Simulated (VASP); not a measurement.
Runs of VASP 6.6.1 on TePb. The structure is that of space group Fm-3m (No. 225), or close to it. The cells are those of the table. 

```csv
task,level,spin,cell,k mesh,cutoff (eV),smearing,grid for exact exchange (PRECFOCK),share of exact exchange,screening parameter,gap on the mesh (eV),pressure (GPa)
dielectric tensor,PBE,off,"a = 4.621 Å, angles 60.0°, 2 atoms",6 × 6 × 6,520,gaussian 0.01 eV,-,-,-,0.80,-
dielectric tensor,r2SCAN,off,"a = 4.621 Å, angles 60.0°, 2 atoms",6 × 6 × 6,520,gaussian 0.01 eV,-,-,-,1.09,-
relaxation of cell and atoms,r2SCAN,off,"relaxed from a = 4.645 Å, angles 60.0°, 2 atoms",6 × 6 × 6,600,fermi-dirac 0.02 eV,-,-,-,1.09,0.0
single point,HSE06,off,"a = 4.609 Å, angles 60.0°, 2 atoms",4 × 4 × 4,520,fermi-dirac 0.02 eV,Normal,0.25,0.2079 1/Å,(a),-0.2
single point,PBE,"non-collinear, zero start, SOC","a = 4.621 Å, angles 60.0°, 2 atoms",8 × 8 × 8,520,fermi-dirac 0.02 eV,-,-,-,-,0.5
```

Alike in all rows: potentials or basis VASP PAW PBE potentials, release 64 (Pb_d, Te).

Estimate the missing entries.

(a) 1.15.

Caveats: the structure was generated, so it needn't be the stable form of TePb; spin-orbit coupling is left out, which moves the levels of the heavy elements (at least some runs); the PAW data sets were made with another functional, which shifts forces and pressure a little (at least some runs).

A k mesh can miss the band edges, and rows without SOC leave out spin-orbit coupling on Pb, Te.

Cost: 5 timed runs behind this (inputs of 2 atoms) took 91 s to 44 min of wall time each (median 2.7 min), on one MPI rank of Intel Xeon Platinum 8488C (Sapphire Rapids). Of these: PBE single point with spin-orbit coupling, 91 s; r2SCAN cell relaxation, 2.4 min; HSE06 single point, 10 min. Launch command of the longest: `mpirun -np 1 vasp_std > vasp.out`. Each time covers all that its run computed. The hosts were shared, so the times are rough.
